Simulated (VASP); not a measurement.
# SiO2 (R32) in VASP: single point with r2SCAN

Aim: the single point of SiO2 with r2SCAN.

Everything below comes from runs of VASP 6.6.1. Logs are shortened: lines on timing, memory, paths and dates and some standing lists are left out, and cuts for length are marked.

## Step 1: The cell of the first run

Symmetry: R32, No. 155, trigonal system. Conventional cell: a = 7.957 Å, b = 7.957 Å, c = 7.849 Å, α = 90.00°, β = 90.00°, γ = 120.00°. Si (site symmetry 2) has 4 O at 1.61 to 1.62 Å within 2.1 Å. Within 2.2 Å of O (site symmetry 2) lie 2 Si at 1.62 Å. Within 2.1 Å of O (site symmetry 2) lie 2 Si at 1.61 Å.

## Step 2: Single point, r2SCAN

Contents of POSCAR:

```
SiO2
1.0
    3.9784805890      2.2969768390      2.6161739120
   -3.9784805890      2.2969768390      2.6161739120
    0.0000000000     -4.5939536780      2.6161739120
Si O
3 6
Direct
    0.7153292558      0.2846707442      0.5000000000
    0.5000000000      0.7153292558      0.2846707442
    0.2846707442      0.5000000000      0.7153292558
    0.3095753399      0.6904246601      0.5000000000
    0.5000000000      0.3095753399      0.6904246601
    0.6904246601      0.5000000000      0.3095753399
    1.0000000000      0.3339617707      0.6660382293
    0.6660382293      0.0000000000      0.3339617707
    0.3339617707      0.6660382293      0.0000000000
```

Contents of INCAR.step1:

```
  PREC = Accurate
  ENCUT = 660
  ISMEAR = 0
  SIGMA = 0.05
  LREAL = False
  LASPH = True
  NELM = 120
  NBANDS = 34
  GGA = PE
  ALGO = Normal
  EDIFF = 1E-5
  LWAVE = True
  LCHARG = False
  GGA_COMPAT = False
```

Contents of INCAR.step2:

```
  PREC = Accurate
  ENCUT = 660
  EDIFF = 1E-6
  ISMEAR = 0
  SIGMA = 0.05
  LREAL = False
  LASPH = True
  NELM = 120
  ALGO = Normal
  ISIF = 2
  LWAVE = False
  LCHARG = False
  METAGGA = R2SCAN
  LMIXTAU = True
  NBANDS = 34
  ISTART = 1
  GGA_COMPAT = False
```

Contents of KPOINTS:

```
Automatic mesh
0
Gamma
  6 6 6
```

Potentials or basis: VASP PAW PBE potentials, release 64 (Si, O).

Command:

```console
$ cat potpaw_PBE.64/Si/POTCAR potpaw_PBE.64/O/POTCAR > POTCAR
$ cp INCAR.step1 INCAR
$ mpirun -np 1 vasp_std > vasp.out
$ cp INCAR.step2 INCAR
$ mpirun -np 1 vasp_std > vasp.out
```

OUTCAR:

```text
PREC = Accurate
   ENCUT = 660
   EDIFF = 1E-6
   ISMEAR = 0
   LREAL = False
   LASPH = True
   NELM = 120
   ISIF = 2
   METAGGA = R2SCAN
   ISTART = 1

 ion  position               nearest neighbor table
   1  0.715  0.285  0.500-   7 1.61   8 1.61   5 1.62   6 1.62   2 2.97   3 2.97   3 3.08   2 3.08

   2  0.500  0.715  0.285-   9 1.61   8 1.61   4 1.62   6 1.62   3 2.97   1 2.97   3 3.08   1 3.08

   3  0.285  0.500  0.715-   9 1.61   7 1.61   4 1.62   5 1.62   2 2.97   1 2.97   2 3.08   1 3.08

   4  0.310  0.690  0.500-   2 1.62   3 1.62
   5  0.500  0.310  0.690-   1 1.62   3 1.62
   6  0.690  0.500  0.310-   1 1.62   2 1.62
   7  0.000  0.334  0.666-   3 1.61   1 1.61
   8  0.666  0.000  0.334-   2 1.61   1 1.61
   9  0.334  0.666  0.000-   2 1.61   3 1.61

  LATTYP: Found a trigonal (rhomboedric) cell.
 ALAT       =     5.2866602249
 COS(alpha) =    -0.1326655313

  Lattice vectors:

 A1 = (   3.9784805890,   2.2969768390,   2.6161739120)
 A2 = (  -3.9784805890,   2.2969768390,   2.6161739120)
 A3 = (   0.0000000000,  -4.5939536780,   2.6161739120)

Analysis of symmetry for initial positions (statically):
=====================================================================
 Subroutine PRICEL returns:
 Original cell was already a primitive cell.

 Routine SETGRP: Setting up the symmetry group for a
 trigonal (rhombohedral) supercell.

 Subroutine GETGRP returns: Found  6 space group operations
 (whereof  6 operations were pure point group operations)
 out of a pool of 12 trial point group operations.

The static configuration has the point symmetry D_3 .

Analysis of symmetry for dynamics (positions and initial velocities):
=====================================================================
 Subroutine PRICEL returns:
 Original cell was already a primitive cell.

 Routine SETGRP: Setting up the symmetry group for a
 trigonal (rhombohedral) supercell.

 Subroutine GETGRP returns: Found  6 space group operations
 (whereof  6 operations were pure point group operations)
 out of a pool of 12 trial point group operations.

The dynamic configuration has the point symmetry D_3 .

 Subroutine INISYM returns: Found  6 space group operations
[... 113 lines left out ...]
   EDIFFG = 0.1E-04   stopping-criterion for IOM
   NSW    =      0    number of steps for IOM
   IBRION =     -1    ionic relax: 0-MD 1-quasi-New 2-CG
   NFREE  =      0    steps in history (QN), initial steepest desc. (CG)
   ISIF   =      2    stress and relaxation
   ISYM   =      2    0-nonsym 1-usesym 2-fastsym
   POTIM  = 0.5000    time-step for ionic-motion
   TEBEG  =    0.0;   TEEND  =   0.0 temperature during run
   PSTRESS=    0.0 pullay stress
   NELECT =      48.0000    total number of electrons
   NUPDOWN=      -1.0000    fix difference up-down
   EMIN   =  10.00;   EMAX   =-10.00  energy-range for DOS
   EFERMI =   0.00;   METHOD = LEGACY
   ISMEAR =     0;   SIGMA  =   0.05  broadening in eV -4-tet -1-fermi 0-gaus
   EFERMI_NEDOS =   21; number of points for ismear=-14 and -15
   IALGO  =     38    algorithm
   IMIX   =      4    mixing-type and parameters
     AMIX     =   0.40;   BMIX     =  1.00
     AMIX_MAG =   1.60;   BMIX_MAG =  1.00
  volume/ion in A,a.u.               =      15.94       107.56
  Fermi-wavevector in a.u.,A,eV,Ry     =   1.136557  2.147782 17.575496  1.291763
  Thomas-Fermi vector in A             =   2.273262
   LORBIT       =      0    0 simple, 1 ext, 2 COOP (PROOUT), +10 PAW based schemes
   METAGGA = R2SCAN    functional components
   LHFCALC =     F    Hartree Fock is set to
   AEXX    =    0.0000 exact exchange contribution
   IVDW    =     0    specifies the selected vdW correction
   LEPSILON=     F    determine dielectric tensor
   LRPA    =     F    only Hartree local field effects (RPA)
 non-spin polarized calculation
 Gauss-broadening in eV      SIGMA  =   0.05
  energy-cutoff  :      660.00
  volume of cell :      143.45
 maximum number of plane-waves:      5554
 NGX is ok and might be reduce to    48
   NGX = 23   NGY = 23   NGZ = 23

 number of electron      48.0000011 magnetization

 Free energy of the ion-electron system (eV)
  ---------------------------------------------------
  ext. energy  EPLUGINS =         0.00000000
  ---------------------------------------------------
  free energy    TOTEN  =       -89.11380250 eV

  energy without entropy =      -89.11380250  energy(sigma->0) =      -89.11380250

 E-fermi :  -1.0431     XC(G=0):  -8.1509

 val. band max:       -1.2610312587   @ k =   0.1667   0.1667   0.1667
 cond. band min:       5.1023798619   @ k =   0.0000   0.0000   0.0000
 fundamental gap:      6.3634111206
 Fermi energy:        -1.0430916302

 k-point     1 :       0.0000    0.0000    0.0000
  band No.  band energies     occupation
      1     -21.6118      2.00000
      2     -20.0523      2.00000
      3     -20.0523      2.00000
      4     -19.6543      2.00000
      5     -19.5068      2.00000
      6     -19.5068      2.00000
[... 877 lines left out ...]
     33      11.5462      0.00000
     34      11.6025      0.00000

 [... further k-points ...]

------------------------ aborting loop because EDIFF is reached ----------------------------------------

  FORCE on cell =-STRESS in cart. coord.  units (eV):
  Direction    XX          YY          ZZ          XY          YZ          ZX
  --------------------------------------------------------------------------------------
  -------------------------------------------------------------------------------------
  Total       -0.0273809     -0.0273809     -0.0640389     -0.0000000      0.0000000      0.0000000
  in kB       -0.3058206     -0.3058206     -0.7152582     -0.0000000      0.0000000      0.0000000
  external PRESSURE =      -0.4422998 kB  Pullay stress =       0.0000000 kB

 VOLUME and BASIS-vectors are now :
 -----------------------------------------------------------------------------
  energy-cutoff  :      660.00
  volume of cell :      143.45
      direct lattice vectors                 reciprocal lattice vectors
     3.978480589  2.296976839  2.616173912     0.125676119  0.072559141  0.127412529
    -3.978480589  2.296976839  2.616173912    -0.125676119  0.072559141  0.127412529
     0.000000000 -4.593953678  2.616173912     0.000000000 -0.145118282  0.127412529

 POSITION                                       TOTAL-FORCE (eV/Angst)
 -----------------------------------------------------------------------------------
      1.71337      0.00000      3.92426         0.079625     -0.000000      0.000000
     -0.85668      1.48382      3.92426        -0.039812      0.068957     -0.000000
     -0.85668     -1.48382      3.92426        -0.039812     -0.068957     -0.000000
     -1.51520      0.00000      3.92426         0.005647     -0.000000     -0.000000
      0.75760     -1.31220      3.92426        -0.002823      0.004890     -0.000000
      0.75760      1.31220      3.92426        -0.002823     -0.004890     -0.000000
     -1.32866     -2.29265      2.61617        -0.007613      0.013186     -0.000000
      2.64982     -0.00433      2.61617        -0.007613     -0.013186     -0.000000
     -1.32116      2.29698      2.61617         0.015226     -0.000000     -0.000000
 -----------------------------------------------------------------------------------
    total drift:                                0.000000      0.000000      0.000000

  FREE ENERGIE OF THE ION-ELECTRON SYSTEM (eV)
  ---------------------------------------------------
  free  energy   TOTEN  =       -89.1138025017 eV

  energy  without entropy=      -89.1138025017  energy(sigma->0) =      -89.11380250
```

OSZICAR.step1:

```text
N       E                     dE             d eps       ncg     rms          rms(c)
DAV:   1     0.348609577485E+03    0.34861E+03   -0.27318E+04  2176   0.153E+03
DAV:   2    -0.525184467166E+02   -0.40113E+03   -0.38421E+03  2862   0.322E+02
DAV:   3    -0.803258598168E+02   -0.27807E+02   -0.27653E+02  2744   0.894E+01
DAV:   4    -0.807098035654E+02   -0.38394E+00   -0.38340E+00  2768   0.116E+01
DAV:   5    -0.807165059611E+02   -0.67024E-02   -0.66989E-02  2768   0.152E+00    0.254E+01
DAV:   6    -0.710233642939E+02    0.96931E+01   -0.35606E+01  2476   0.314E+01    0.122E+01
DAV:   7    -0.709847960371E+02    0.38568E-01   -0.11415E+00  2734   0.500E+00    0.444E+00
DAV:   8    -0.709527730937E+02    0.32023E-01   -0.68166E-02  2800   0.187E+00    0.166E+00
DAV:   9    -0.709549845091E+02   -0.22114E-02   -0.34566E-02  2808   0.119E+00    0.344E-01
DAV:  10    -0.709577520705E+02   -0.27676E-02   -0.29545E-03  2456   0.311E-01    0.108E-01
DAV:  11    -0.709579120431E+02   -0.15997E-03   -0.76928E-04  2488   0.182E-01    0.335E-02
DAV:  12    -0.709579218148E+02   -0.97717E-05   -0.42648E-05  2792   0.432E-02
   1 F= -.70957922E+02 E0= -.70957922E+02  d E =-.522392E-11
```

Run time: 20 min. Hardware: 1 thread of Intel Xeon 8259CL, shared host; peak memory 0.46 GiB.

Results:

```
Free energy            : -89.1138 eV
Pressure               : 0.0 GPa
Largest force          : 0.080 eV/Å
Band gap on the k mesh : 6.36 eV, indirect (least direct gap 6.37 eV)
```

Forces in eV/Å, atoms in the order of the input:
```
Si   0.080  0.000  0.000
Si  -0.040  0.069  0.000
Si  -0.040 -0.069  0.000
O    0.006  0.000  0.000
O   -0.003  0.005  0.000
O   -0.003 -0.005  0.000
O   -0.008  0.013  0.000
O   -0.008 -0.013  0.000
O    0.015  0.000  0.000
```

Caveat: the PAW data sets were made with another functional, which shifts forces and pressure a little. A k mesh can miss the band edges.
